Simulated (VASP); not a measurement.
# Ga2PtS4 in VASP: further runs, part 2 of 2

VASP 6.6.1. The steps go on from the part before.

### 3 Single point, PBE

This run uses another cell than the first one, of 29.16 Å³/atom.

INCAR reads:

```
SYSTEM = Ga2PtS4
ALGO     = Normal         ! electronic algorithm
EDIFF    = 1E-6           ! SCF threshold, eV
ENCUT    = 500            ! plane-wave cutoff, eV
GGA      = PE             ! functional
GGA_COMPAT= .False.      
ISIF     = 2              ! what is computed and relaxed
ISMEAR   = 0              ! smearing method
LASPH    = .True.         ! aspherical terms in the spheres
LCHARG   = .False.        ! write CHGCAR
LREAL    = .False.        ! projectors in reciprocal space
LWAVE    = .False.        ! write WAVECAR
NBANDS   = 39             ! bands
NELM     = 120            ! most SCF steps
PREC     = Accurate       ! precision mode
SIGMA    = 0.15           ! smearing width, eV
```

KPOINTS reads:

```
k-points
0
Gamma
  3 3 3
  0 0 0
```

POSCAR reads:

```
Ga2PtS4
1.0
   -3.9175755227      3.9175755227      3.3251648899
    3.9175755227     -3.9175755227      3.3251648899
    3.9175755227      3.9175755227     -3.3251648899
Ga Pt S
2 1 4
Direct
    0.7500000000      0.2500000000      0.5000000000
    0.2500000000      0.7500000000      0.5000000000
    0.0000000000      0.0000000000      0.0000000000
    0.0000000000      0.2975020258      0.2975020258
    0.0000000000      0.7024979742      0.7024979742
    0.2975020258      0.0000000000      0.2975020258
    0.7024979742      0.0000000000      0.7024979742
```

Potentials or basis: VASP PAW PBE potentials, release 64 (Ga_d, Pt, S).

Command:

```console
$ cat potpaw_PBE.64/Ga_d/POTCAR potpaw_PBE.64/Pt/POTCAR potpaw_PBE.64/S/POTCAR > POTCAR
$ mpirun -np 1 vasp_std > vasp.out
```

OUTCAR:

```text
SYSTEM = Ga2PtS4
   EDIFF = 1E-6
   ENCUT = 500
   GGA = PE
   ISIF = 2
   ISMEAR = 0
   LASPH = .True.
   LREAL = .False.
   NELM = 120
   PREC = Accurate

 ion  position               nearest neighbor table
   1  0.750  0.250  0.500-   4 2.30   5 2.30   6 2.30   7 2.30
   2  0.250  0.750  0.500-   4 2.30   5 2.30   6 2.30   7 2.30
   3  0.000  0.000  0.000-   4 2.33   5 2.33   6 2.33   7 2.33
   4  0.000  0.298  0.298-   1 2.30   2 2.30   3 2.33
   5  0.000  0.702  0.702-   1 2.30   2 2.30   3 2.33
   6  0.298  0.000  0.298-   1 2.30   2 2.30   3 2.33
   7  0.702  0.000  0.702-   1 2.30   2 2.30   3 2.33

  LATTYP: Found a body centered tetragonal cell.
 ALAT       =     7.8351510454
 C/A-ratio  =     0.8487813115

  Lattice vectors:

 A1 = (  -3.9175755227,   3.9175755227,   3.3251648899)
 A2 = (   3.9175755227,  -3.9175755227,   3.3251648899)
 A3 = (   3.9175755227,   3.9175755227,  -3.3251648899)

Analysis of symmetry for initial positions (statically):
=====================================================================
 Subroutine PRICEL returns:
[... 166 lines left out ...]
 fundamental gap:      0.1460812271
 Fermi energy:         1.4545908361

 k-point     1 :       0.0000    0.0000    0.0000
  band No.  band energies     occupation
      1     -13.6569      2.00000
      2     -13.6566      2.00000
      3     -13.6566      2.00000
      4     -13.5033      2.00000
      5     -13.4156      2.00000
      6     -13.4156      2.00000
[... 241 lines left out ...]
     38       7.5861      0.00000
     39       7.5861      0.00000

------------------------ aborting loop because EDIFF is reached ----------------------------------------

  FORCE on cell =-STRESS in cart. coord.  units (eV):
  Direction    XX          YY          ZZ          XY          YZ          ZX
  --------------------------------------------------------------------------------------
  -------------------------------------------------------------------------------------
  Total       -0.8763585     -0.8763585     -0.4555258      0.0000000     -0.0000000      0.0000000
  in kB       -6.8783525     -6.8783525     -3.5753260      0.0000000     -0.0000000      0.0000000
  external PRESSURE =      -5.7773437 kB  Pullay stress =       0.0000000 kB

 VOLUME and BASIS-vectors are now :
 -----------------------------------------------------------------------------
  energy-cutoff  :      500.00
  volume of cell :      204.13
      direct lattice vectors                 reciprocal lattice vectors
    -3.917575523  3.917575523  3.325164890     0.000000000  0.127629958  0.150368483
     3.917575523 -3.917575523  3.325164890     0.127629958  0.000000000  0.150368483
     3.917575523  3.917575523 -3.325164890     0.127629958  0.127629958  0.000000000

 POSITION                                       TOTAL-FORCE (eV/Angst)
 -----------------------------------------------------------------------------------
      0.00000      3.91758      1.66258         0.000000     -0.000000     -0.000000
      3.91758      0.00000      1.66258        -0.000000      0.000000      0.000000
      0.00000      0.00000      0.00000         0.000000      0.000000     -0.000000
      2.33097      0.00000      0.00000         0.052884      0.000000     -0.000000
      5.50418      0.00000      0.00000        -0.052884      0.000000     -0.000000
      0.00000      2.33097      0.00000         0.000000      0.052884     -0.000000
      0.00000      5.50418      0.00000         0.000000     -0.052884     -0.000000
 -----------------------------------------------------------------------------------
    total drift:                                0.000000      0.000000      0.000000

  FREE ENERGIE OF THE ION-ELECTRON SYSTEM (eV)
  ---------------------------------------------------
  free  energy   TOTEN  =       -31.0188425116 eV

  energy  without entropy=      -31.0105753320  energy(sigma->0) =      -31.01470892
```

It took 2.1 min on 1 thread of Intel Xeon 8481C, shared host; peak memory 0.33 GiB.

Results:

* Free energy: -31.0188 eV
* Pressure: -0.6 GPa
* Largest force: 0.053 eV/Å
* Band gap on the k mesh: 0.15 eV (least direct gap 0.40 eV)

Forces in eV/Å, atoms in the order of the input:
```
Ga   0.000  0.000  0.000
Ga   0.000  0.000  0.000
Pt   0.000  0.000  0.000
S    0.053  0.000  0.000
S   -0.053  0.000  0.000
S    0.000  0.053  0.000
S    0.000 -0.053  0.000
```

Caveat: spin-orbit coupling is left out, which moves the levels of the heavy elements.

### 4 Single point, PBE

This run uses another cell than the first one, of 20.36 Å³/atom.

INCAR reads:

```
SYSTEM = Ga2PtS4
  PREC = Accurate
  ENCUT = 500
  EDIFF = 1E-6
  ISMEAR = 0
  SIGMA = 0.15
  LREAL = .False.
  LASPH = .True.
  NELM = 120
  ALGO = Normal
  ISIF = 2
  LWAVE = .False.
  LCHARG = .True.
  GGA = PE
  LELF = .True.
  LVHAR = .True.
  NBANDS = 39
  GGA_COMPAT = .False.
```

KPOINTS reads:

```
Automatic mesh
0
Gamma
  3 3 3
  0 0 0
```

POSCAR reads:

```
Ga2PtS4
1.0
    0.0000000000      3.4301859087      6.0545600355
    3.4306946280      0.0000000000      6.0545600355
    3.4306946280      3.4301859087      0.0000000000
Ga Pt S
2 1 4
Direct
    0.3855518851      0.3855518851      0.6144481149
    0.6144481149      0.6144481149      0.3855518851
    0.0000000000      0.0000000000      0.0000000000
    0.0000000000      0.0000000000      0.5000000000
    0.5000000000      0.5000000000      0.0000000000
    0.1986804684      0.1986804684      0.8013195316
    0.8013195316      0.8013195316      0.1986804684
```

Command:

```console
$ cat potpaw_PBE.64/Ga_d/POTCAR potpaw_PBE.64/Pt/POTCAR potpaw_PBE.64/S/POTCAR > POTCAR
$ mpirun -np 1 vasp_std > vasp.out
```

It took 82 s on 1 thread of Intel Xeon 8481C, shared host; peak memory 0.32 GiB.

It converged, with:

```
Free energy            : -27.9875 eV
Pressure               : -0.1 GPa
Largest force          : 0.024 eV/Å
Band gap on the k mesh : zero (bands 30 and 31 overlap by 0.46 eV)
```

Forces on the atoms (eV/Å):
```
Ga   0.000  0.000 -0.016
Ga   0.000  0.000  0.016
Pt   0.000  0.000  0.000
S    0.000  0.000  0.000
S    0.000  0.000  0.000
S    0.000  0.000 -0.024
S    0.000  0.000  0.024
```

Stress tensor (GPa, compression positive):
```
 0.14  0.00  0.00
 0.00  0.15  0.00
 0.00  0.00 -0.44
```

Levels at points of the mesh, in eV from the Fermi level:
```csv
k point,band 25,band 26,band 27,band 28,band 29,band 30,band 31,band 32,band 33,band 34
"(0.00, 0.00, 0.00)",-2.07,-1.82,-1.41,-1.29,-1.29,-0.09,-0.09,-0.03,1.69,2.50
```

Caveat: the k points lie up to 0.47 Å⁻¹ apart; spin-orbit coupling is left out, which moves the levels of the heavy elements.

### 5 Single point, PBE

This run uses another cell than the first one, of 21.85 Å³/atom.

INCAR reads:

```
SYSTEM = Ga2PtS4
PREC = Accurate
ENCUT = 500
EDIFF = 1E-6
ISMEAR = 0
SIGMA = 0.15
LREAL = .FALSE.
LASPH = .TRUE.
NELM = 120
ALGO = Normal
ISIF = 2
LWAVE = .FALSE.
LCHARG = .TRUE.
GGA = PE
LELF = .TRUE.
LVHAR = .TRUE.
NBANDS = 39
GGA_COMPAT = .FALSE.
```

KPOINTS reads:

```
regular mesh
0
G
  3 3 3
  0 0 0
```

POSCAR reads:

```
Ga2PtS4
1.0
   -3.0031925399      3.0031925399      4.2393176884
    3.0031925399     -3.0031925399      4.2393176884
    3.0031925399      3.0031925399     -4.2393176884
Ga Pt S
2 1 4
Direct
    0.2158691583      0.2158691583      0.0000000000
    0.7841308417      0.7841308417      0.0000000000
    0.5000000000      0.5000000000      0.0000000000
    0.0000000000      0.3171502183      0.3171502183
    0.0000000000      0.6828497817      0.6828497817
    0.3171502183      0.0000000000      0.3171502183
    0.6828497817      0.0000000000      0.6828497817
```

Command:

```console
$ cat potpaw_PBE.64/Ga_d/POTCAR potpaw_PBE.64/Pt/POTCAR potpaw_PBE.64/S/POTCAR > POTCAR
$ mpirun -np 1 vasp_std > vasp.out
```

Run time: 49 s. Hardware: 1 thread of Intel Xeon 8481C, shared host; peak memory 0.32 GiB.

It converged, with:

* Free energy: -26.1086 eV
* Pressure: 0.1 GPa
* Largest force: 0.065 eV/Å
* Band gap on the k mesh: 0.33 eV

Forces in eV/Å, atoms in the order of the input:
```
Ga   0.000  0.000  0.023
Ga   0.000  0.000 -0.023
Pt   0.000  0.000  0.000
S    0.065  0.000  0.000
S   -0.065  0.000  0.000
S    0.000  0.065  0.000
S    0.000 -0.065  0.000
```

Stress tensor (GPa, compression positive):
```
0.04 0.00 0.00
0.00 0.04 0.00
0.00 0.00 0.12
```

Levels at points of the mesh, in eV from the valence-band top:
```tsv
k point	band 28	band 29	band 30	band 31	band 32	band 33
(0.00, 0.00, 0.00)	-1.35	-1.14	-0.60	0.89	0.89	0.94
```

Caveat: the k points lie up to 0.43 Å⁻¹ apart; spin-orbit coupling is left out, which moves the levels of the heavy elements. A k mesh can miss the band edges.

### 6 The runs side by side

```tsv
cell	k mesh	gap on the mesh (eV)	pressure (GPa)	largest force (eV/Å)
a = 6.387 Å, angles 135.6, 135.6, 64.6°, 7 atoms, atomic positions A	4 × 4 × 4	none	-0.2	0.05
a = 6.462 Å, angles 105.4, 105.4, 118.1°, 7 atoms, atomic positions B	3 × 3 × 3	0.15	-0.6	0.05
a = 6.959, b = 6.959, c = 4.851 Å, angles 69.6, 69.6, 40.8°, 7 atoms, atomic positions C	3 × 3 × 3	none	-0.1	0.02
a = 6.001 Å, angles 119.9, 119.9, 90.1°, 7 atoms, atomic positions D	3 × 3 × 3	0.33	0.1	0.06
```

Alike in all rows: task single point; level PBE; potentials or basis VASP PAW PBE potentials, release 64 (Ga_d, Pt, S); no spin polarisation; cutoff (eV) 500; smearing gaussian 0.15 eV.

Caveats: some runs use coarse meshes; spin-orbit coupling is left out, which moves the levels of the heavy elements.

Absolute energies hang on the potentials; compare differences alone.

The gap in the log of VASP goes by the Fermi energy; the results here count the filled bands.